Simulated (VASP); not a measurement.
Wanted: the native input for a VASP 6.6.1 run.

```yaml
Task: single point
Functional: PBEsol
Potentials_or_basis: VASP PAW PBE potentials, release 64 (Li_sv)
Cutoff: 750 eV
k_mesh: 16 × 16 × 16
Occupations: gaussian, width 0.1 eV
Spin: no spin polarisation
Dipole_correction: no
Further_INCAR_settings: ALGO = Normal; EDIFF = 1e-06; NBANDS = 8
```

The structure of Li lies in POSCAR:

```
Li
1.0
   -1.5436759240      1.5436759240      1.5436759240
    1.5436759240     -1.5436759240      1.5436759240
    1.5436759240      1.5436759240     -1.5436759240
Li
1
Direct
    0.0000000000      0.0000000000      0.0000000000
```

One way to write it, as run:

INCAR

```
SYSTEM = Li
PREC = Accurate
ENCUT = 750
EDIFF = 1E-6
ISMEAR = 0
SIGMA = 0.1
LREAL = .FALSE.
LASPH = .TRUE.
NELM = 120
ALGO = Normal
ISIF = 2
LWAVE = .FALSE.
LCHARG = .FALSE.
GGA = PS
NBANDS = 8
GGA_COMPAT = .FALSE.
```

KPOINTS

```
regular mesh
0
G
  16 16 16
  0 0 0
```

Potentials or basis: VASP PAW PBE potentials, release 64 (Li_sv).

Command:

```sh
$ cat potpaw_PBE.64/Li_sv/POTCAR > POTCAR
$ mpirun -np 1 vasp_std > vasp.out
```

Results of the run:

| Property | Result |
| --- | --- |
| Pressure | 7.3 GPa |
| Band gap on the k mesh | zero (an odd number of electrons rules out a gap without spin polarisation) |

Caveat: the cell stands under pressure; the PAW data sets were made with another functional, which shifts forces and pressure a little.

Run time: 13 s on 1 thread of Intel Xeon 8481C (shared host), peak memory 0.14 GiB.
